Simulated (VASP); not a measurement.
HgTe:

```xyz
2
Lattice="0.0000 3.0435 3.0435 3.0435 0.0000 3.0435 3.0435 3.0435 0.0000" Properties=species:S:1:pos:R:3 pbc="T T T"
Hg    0.0000    0.0000    0.0000
Te    3.0435    3.0435    3.0435
```

Base run:

* Program: VASP 6.6.1
* Functional: PBE
* Potentials or basis: VASP PAW PBE potentials, release 64 (Hg, Te)
* Cutoff: 500 eV
* k mesh: 6 × 6 × 6
* Occupations: fermi-dirac, width 0.02 eV
* Spin: no spin polarisation

Its results: band gap on the k mesh zero (bands 9 and 10 overlap by 2.56 eV); pressure 1.3 GPa.

Problem. After a change of settings the same cell gave: band gap on the k mesh zero (bands 9 and 10 overlap by 0.84 eV); pressure 3.2 GPa. Which change was it?
A. k mesh from 6 × 6 × 6 to 3 × 3 × 3
B. dispersion from none to D3(BJ)
C. functional from PBE to HSE06; cutoff from 500 eV to 400 eV; k mesh from 6 × 6 × 6 to 4 × 4 × 4
D. further incar settings from ALGO = Normal; EDIFF = 1e-06; NBANDS = 16 to ALGO = Normal; EDIFF = 1e-06; NBANDS = 16; ISYM = 0

Solution. A.

Caveats: some runs use coarse meshes; the structure was generated, so it needn't be the stable form of HgTe; spin-orbit coupling is left out, which moves the levels of the heavy elements.

Wall-clock times with 2 atoms in the input: PBE+D4 single point, 6.8 s; PBE single point (8 runs), 4.9 to 49 s each; PBE+D3(BJ) single point, 10 s; HSE06 single point, 6.5 min. They ran on one MPI rank of AMD EPYC 9R45 (Zen 5). Launch command: `mpirun -np 1 vasp_std > vasp.out`. Each time covers all that its run computed. The hosts were shared, so the times are rough.
